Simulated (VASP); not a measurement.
# ZnO: single point with PBE+D3(BJ)

ZnO, a slab with vacuum:

```
Zn O
1.0
     3.31700    0.00000    0.00000
    -1.65850    2.87261    0.00000
     0.00000    0.00000   28.00000
Zn O
1 1
Direct
  0.33333 0.66667 0.50511
  0.66667 0.33333 0.49489
```

```json
{
  "Program": "VASP 6.6.1",
  "Task": "single point",
  "Functional": "PBE",
  "Dispersion": "D3(BJ)",
  "Potentials or basis": "VASP PAW PBE potentials, release 64 (Zn, O)",
  "Cutoff": "520 eV",
  "k mesh": "9 × 9 × 1",
  "Occupations": "gaussian, width 0.02 eV",
  "Spin": "no spin polarisation"
}
```

```
Largest force              : 0.924 eV/Å
Band gap on the k mesh     : 1.56 eV
Dispersion energy per atom : -0.079 eV
```

Forces on the atoms (eV/Å):
```
Zn   0.000  0.000 -0.924
O    0.000  0.000  0.924
```

Levels at points of the mesh, in eV from the valence-band top:
```csv
k point,band 5,band 6,band 7,band 8,band 9,band 10,band 11,band 12,band 13,band 14
"(0.00, 0.00, 0.00)",-4.69,-4.69,-2.28,0.00,0.00,1.56,4.29,4.80,5.48,6.01
```

Run time: 100 s on 1 thread of Intel Xeon 8481C (shared host), peak memory 0.39 GiB.
